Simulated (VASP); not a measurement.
# I (C2/m) in VASP: notebook

Aim: see how the results for I move with the level of theory and the settings. Levels: PBEsol, revPBE. Tasks: single point, relaxation of cell and atoms.

All numbers are computed with VASP 6.6.1; they aren't measurements. Logs are shortened: lines on timing, memory, paths and dates and some standing lists are left out, and cuts for length are marked.

## 1. The cell of the first run

It takes space group C2/m (No. 12, monoclinic). Conventional cell: a = 5.077 Å, b = 7.413 Å, c = 2.880 Å, α = 90.00°, β = 124.24°, γ = 90.00°. I (site symmetry 2/m) has 2 I at 2.88 Å within 3.8 Å.

## 2. Single point, PBEsol, non-collinear spin, zero start, spin-orbit coupling

File INCAR:

```
PREC     = Accurate       # precision mode
ENCUT    = 520            # plane-wave cutoff, eV
EDIFF    = 1E-7           # SCF threshold, eV
ISMEAR   = -1             # smearing method
SIGMA    = 0.05           # smearing width, eV
LREAL    = F              # projectors in reciprocal space
LASPH    = T              # aspherical terms in the spheres
NELM     = 150            # most SCF steps
ALGO     = Normal         # electronic algorithm
ISIF     = 2              # what is computed and relaxed
LWAVE    = F              # write WAVECAR
LCHARG   = F              # write CHGCAR
MAGMOM   = 0 0 0          # initial moments
LORBIT   = 11             # projections on sites
LSORBIT  = T              # spin-orbit coupling
GGA_COMPAT= F            
LORBMOM  = T            
GGA      = PS             # functional
NBANDS   = 18             # bands
```

File KPOINTS:

```
Automatic mesh
0
Gamma
  7 7 11
```

File POSCAR:

```
I
1.0
    2.5383465792     -3.7066249365      0.0000000000
    2.5383465792      3.7066249365      0.0000000000
   -1.6208748370      0.0000000000      2.3810977968
I
1
Direct
    0.5000000000      0.5000000000      0.5000000000
```

Potentials or basis: VASP PAW PBE potentials, release 64 (I).

Command:

```bash
$ cat potpaw_PBE.64/I/POTCAR > POTCAR
$ mpirun -np 1 vasp_ncl > vasp.out
```

OUTCAR:

```text
PREC = Accurate
   ENCUT = 520
   EDIFF = 1E-7
   ISMEAR = -1
   LREAL = F
   LASPH = T
   NELM = 150
   ISIF = 2
   LORBIT = 11
   LSORBIT = T
   GGA = PS

 ion  position               nearest neighbor table
   1  0.500  0.500  0.500-

  LATTYP: Found a base centered monoclinic cell.
 ALAT       =     5.0766931584
 B/A-ratio  =     1.4602517114
 C/A-ratio  =     0.5673826054
 COS(beta)  =    -0.5627202553

  Lattice vectors:

 A1 = (   2.5383465792,  -3.7066249365,   0.0000000000)
 A2 = (   2.5383465792,   3.7066249365,   0.0000000000)
 A3 = (  -1.6208748370,   0.0000000000,   2.3810977968)

Analysis of symmetry for initial positions (statically):
=====================================================================
 Subroutine PRICEL returns:
 Original cell was already a primitive cell.

 Routine SETGRP: Setting up the symmetry group for a
 base centered monoclinic supercell.

 Subroutine GETGRP returns: Found  4 space group operations
 (whereof  4 operations were pure point group operations)
 out of a pool of  4 trial point group operations.

The static configuration has the point symmetry C_2h.

Analysis of symmetry for dynamics (positions and initial velocities):
=====================================================================
 Subroutine PRICEL returns:
 Original cell was already a primitive cell.

 Routine SETGRP: Setting up the symmetry group for a
 base centered monoclinic supercell.

 Subroutine GETGRP returns: Found  4 space group operations
 (whereof  4 operations were pure point group operations)
 out of a pool of  4 trial point group operations.

The dynamic configuration has the point symmetry C_2h.

Analysis of structural, dynamic, and magnetic symmetry:
=====================================================================
 Subroutine PRICEL returns:
 Original cell was already a primitive cell.

 Routine SETGRP: Setting up the symmetry group for a
 base centered monoclinic supercell.

 Subroutine GETGRP returns: Found  4 space group operations
 (whereof  4 operations were pure point group operations)
 out of a pool of  4 trial point group operations.

The overall configuration has the point symmetry C_2h.

 Subroutine INISYM returns: Found  4 space group operations
 (whereof  4 operations are pure point group operations),
 and found     1 'primitive' translations

[... 151 lines left out ...]
  band No.  band energies     occupation
      1     -11.5184      1.00000
      2     -11.5184      1.00000
      3       0.1061      1.00000
      4       0.1061      1.00000
      5       0.8659      1.00000
      6       0.8659      1.00000
[... 481 lines left out ...]
      5       0.1451      1.00000
      6       0.1451      1.00000
[... 10 lines left out ...]
     17      15.5386      0.00000
     18      15.5386      0.00000

 [... further k-points ...]

------------------------ aborting loop because EDIFF is reached ----------------------------------------

  FORCE on cell =-STRESS in cart. coord.  units (eV):
  Direction    XX          YY          ZZ          XY          YZ          ZX
  --------------------------------------------------------------------------------------
  -------------------------------------------------------------------------------------
  Total        0.0121684     -0.1151143      0.2220547      0.0000000      0.0000000     -0.2743424
  in kB        0.4351176     -4.1162625      7.9402428      0.0000000      0.0000000     -9.8099484
  external PRESSURE =       1.4196993 kB  Pullay stress =       0.0000000 kB

 VOLUME and BASIS-vectors are now :
 -----------------------------------------------------------------------------
  energy-cutoff  :      520.00
  volume of cell :       44.81
      direct lattice vectors                 reciprocal lattice vectors
     2.538346579 -3.706624936  0.000000000     0.196978618 -0.134893605  0.134088438
     2.538346579  3.706624936  0.000000000     0.196978618  0.134893605  0.134088438
    -1.620874837  0.000000000  2.381097797     0.000000000  0.000000000  0.419974350

 POSITION                                       TOTAL-FORCE (eV/Angst)
 -----------------------------------------------------------------------------------
      1.72791      0.00000      1.19055         0.000000     -0.000000      0.000000
 -----------------------------------------------------------------------------------
    total drift:                                0.000000      0.000000      0.000000

  FREE ENERGIE OF THE ION-ELECTRON SYSTEM (eV)
  ---------------------------------------------------
  free  energy   TOTEN  =        -1.7983862976 eV

  energy  without entropy=       -1.7902587091  energy(sigma->0) =       -1.79432250

 orbital moment (x)

 # of ion     p       d       tot
 ----------------------------------------
  1         0.000   0.000   0.000
 ----------------------------------------
            0.000   0.000   0.000

 orbital moment (y)

 # of ion     p       d       tot
 ----------------------------------------
  1        -0.000  -0.000  -0.000
 ----------------------------------------
           -0.000  -0.000  -0.000

 orbital moment (z)

 # of ion     p       d       tot
 ----------------------------------------
  1         0.000  -0.000  -0.000
 ----------------------------------------
            0.000  -0.000  -0.000

 Spin-Orbit-Coupling matrix elements

 Ion:    1  E_soc:     -0.3435988
 l=   1
     0.0000000    -0.0572117    -0.0583500
    -0.0572117     0.0000000    -0.0560805
    -0.0583500    -0.0560805     0.0000000
 l=   2
     0.0000000    -0.0000057     0.0000000    -0.0000239    -0.0000010
    -0.0000057     0.0000000    -0.0000073    -0.0000065    -0.0000216
     0.0000000    -0.0000073     0.0000000    -0.0000744     0.0000000
    -0.0000239    -0.0000065    -0.0000744     0.0000000    -0.0000167
    -0.0000010    -0.0000216     0.0000000    -0.0000167     0.0000000
 l=   3
     0.0000000     0.0000000     0.0000000     0.0000000     0.0000000     0.0000000     0.0000000
     0.0000000     0.0000000     0.0000000     0.0000000     0.0000000     0.0000000     0.0000000
     0.0000000     0.0000000     0.0000000     0.0000000     0.0000000     0.0000000     0.0000000
     0.0000000     0.0000000     0.0000000     0.0000000     0.0000000     0.0000000     0.0000000
     0.0000000     0.0000000     0.0000000     0.0000000     0.0000000     0.0000000     0.0000000
     0.0000000     0.0000000     0.0000000     0.0000000     0.0000000     0.0000000     0.0000000
     0.0000000     0.0000000     0.0000000     0.0000000     0.0000000     0.0000000     0.0000000

 total charge

# of ion       s       p       d       tot
------------------------------------------
    1        1.534   2.638   0.031   4.203

 magnetization (x)

# of ion       s       p       d       tot
------------------------------------------
    1        0.000   0.000   0.000   0.000

 magnetization (y)

# of ion       s       p       d       tot
------------------------------------------
    1        0.000   0.000   0.000   0.000

 magnetization (z)

# of ion       s       p       d       tot
------------------------------------------
    1        0.000   0.000   0.000   0.000
```

OSZICAR:

```text
N       E                     dE             d eps       ncg     rms          rms(c)
DAV:   1     0.341496491281E+02    0.34150E+02   -0.24808E+03  5616   0.615E+02
DAV:   2     0.580771595907E+00   -0.33569E+02   -0.31196E+02  7692   0.109E+02
DAV:   3    -0.181629766457E+01   -0.23971E+01   -0.23776E+01  7164   0.323E+01
DAV:   4    -0.186443469080E+01   -0.48137E-01   -0.48128E-01  7752   0.510E+00
DAV:   5    -0.186506488951E+01   -0.63020E-03   -0.63019E-03  6882   0.548E-01    0.521E+00
DAV:   6    -0.181259677334E+01    0.52468E-01   -0.35414E-02  6352   0.111E+00    0.340E+00
DAV:   7    -0.179808416659E+01    0.14513E-01   -0.30372E-02  6338   0.103E+00    0.186E+00
DAV:   8    -0.179930850958E+01   -0.12243E-02   -0.43685E-03  7058   0.421E-01    0.291E-01
DAV:   9    -0.179853158476E+01    0.77692E-03   -0.36592E-03  5978   0.351E-01    0.878E-02
DAV:  10    -0.179838260157E+01    0.14898E-03   -0.41874E-04  5878   0.132E-01    0.242E-02
DAV:  11    -0.179838689953E+01   -0.42980E-05   -0.10428E-05  6816   0.221E-02    0.973E-03
DAV:  12    -0.179838614412E+01    0.75540E-06   -0.44222E-06  6172   0.132E-02    0.525E-03
DAV:  13    -0.179838626467E+01   -0.12055E-06   -0.38544E-07  6758   0.444E-03    0.190E-03
DAV:  14    -0.179838629759E+01   -0.32916E-07   -0.51943E-08  4702   0.151E-03
   1 F= -.17983863E+01 E0= -.17943225E+01  d E =-.812759E-02  mag=     0.0000    -0.0000     0.0000
```

stdout:

```text
POSCAR found type information on POSCAR I
 POSCAR found :  1 types and       1 ions
 scaLAPACK will be used
 -----------------------------------------------------------------------------
|                                                                             |
|                                                                             |
|     You enforced a specific xc type in the INCAR file but a different       |
|     I HOPE YOU KNOW WHAT YOU ARE DOING!                                     |
|                                                                             |
 -----------------------------------------------------------------------------

 LDA part: xc-table for (Slater+PW92), standard interpolation
 POSCAR, INCAR and KPOINTS ok, starting setup
 FFT: planning ... GRIDC
 FFT: planning ... GRID_SOFT
 FFT: planning ... GRID
 WAVECAR not read
 entering main loop
```

It took 2.1 min on 1 thread of Intel Xeon 6975P-C (Granite Rapids), shared host; peak memory 0.41 GiB.

Results:

| Property | Result |
| --- | --- |
| Free energy | -1.7984 eV |
| Pressure | 0.1 GPa |
| Net moment | 0.00 μB per cell |
| Valence electrons inside the program's atomic spheres | I 4.20 |

Moments on the atoms (μB; x, y, z):
```
I   0.00 0.00 0.00
```

Caveat: the PAW data sets were made with another functional, which shifts forces and pressure a little.

## 3. Relaxation of cell and atoms, revPBE

File INCAR:

```
PREC = Accurate
ENCUT = 600
EDIFF = 1E-7
ISMEAR = -1
SIGMA = 0.05
LREAL = F
LASPH = T
NELM = 60
ALGO = Normal
ISIF = 3
LWAVE = F
LCHARG = F
GGA = RE
IBRION = 2
NSW = 80
EDIFFG = -0.005
```

KPOINTS is that of step 2.

POSCAR is that of step 2.

Potentials or basis: VASP PAW PBE potentials, release 64 (I).

Command:

```bash
$ cat potpaw_PBE.64/I/POTCAR > POTCAR
$ mpirun -np 1 vasp_std > vasp.out
```

It took 26 min on 1 thread of Oxide Virtual Turin-like, shared host; peak memory 0.2 GiB.

The run converged. Its results:

```yaml
Free_energy: -1.2472 eV
Relaxed_volume: 95.00 Å³/atom
Relaxed_cell: a = 6.483 Å, b = 6.483 Å, c = 2.929 Å, α = 103.34°, β = 103.34°, γ = 119.70°
Space_group_after_relaxing_to_0.1_Å: Immm (No. 71)
Energy_gained_by_relaxing: 104.4 meV/atom
Ionic_steps: 20
Pressure_after_relaxing: 0.0 GPa
Band_gap_on_the_k_mesh: zero (an odd number of electrons rules out a gap without spin polarisation)
```

Step by step:
```
step  energy change (eV)  largest force (eV/Å)  pressure (GPa)  volume (Å³)
   1              0.0000                0.0000            2.01        44.81
   2             -0.0170                0.0000           -0.01        48.54
   3             -0.0181                0.0000            0.34        47.70
   4             -0.0361                0.0000            0.29        49.90
   5             -0.0718                0.0000            0.42        56.74
   6             -0.0832                0.0000            1.05        71.41
   7             -0.0889                0.0000            0.86        73.49
   8             -0.1003                0.0000            0.36        79.96
   9             -0.1010                0.0000           -0.30        93.90
  10             -0.1039                0.0000           -0.05        87.54
  11             -0.1039                0.0000           -0.03        87.01
  12             -0.1039                0.0000           -0.02        87.28
  13             -0.1041                0.0000           -0.01        88.10
  14             -0.1042                0.0000            0.02        89.73
  15             -0.1042                0.0000            0.08        93.05
  16             -0.1043                0.0000            0.05        91.24
  17             -0.1043                0.0000            0.04        91.84
  18             -0.1044                0.0000            0.01        93.67
  19             -0.1044                0.0000           -0.03        97.38
  20             -0.1044                0.0000            0.00        95.00
```

Final structure:
```xyz
1
Lattice="3.2293 -5.6063 0.4188 3.2293 5.6063 0.4188 -1.6694 0.0000 2.4071" Properties=species:S:1:pos:R:3 pbc="T T T"
I     2.3945    0.0000    1.6223
```

Levels at points of the mesh, in eV from the Fermi level:
```tsv
k point	band 1	band 2	band 3	band 4	band 5	band 6	band 7
(0.00, 0.00, 0.00)	-12.92	-2.08	-2.04	3.83	4.41	6.84	7.37
```

Caveat: the volume moved by over 15 % at a fixed basis, so the end points are rough; the PAW data sets were made with another functional, which shifts forces and pressure a little; spin-orbit coupling is left out, which moves the levels of the heavy elements; an odd number of electrons without spin polarisation forces a metal; a magnetic or distorted state may lie lower.
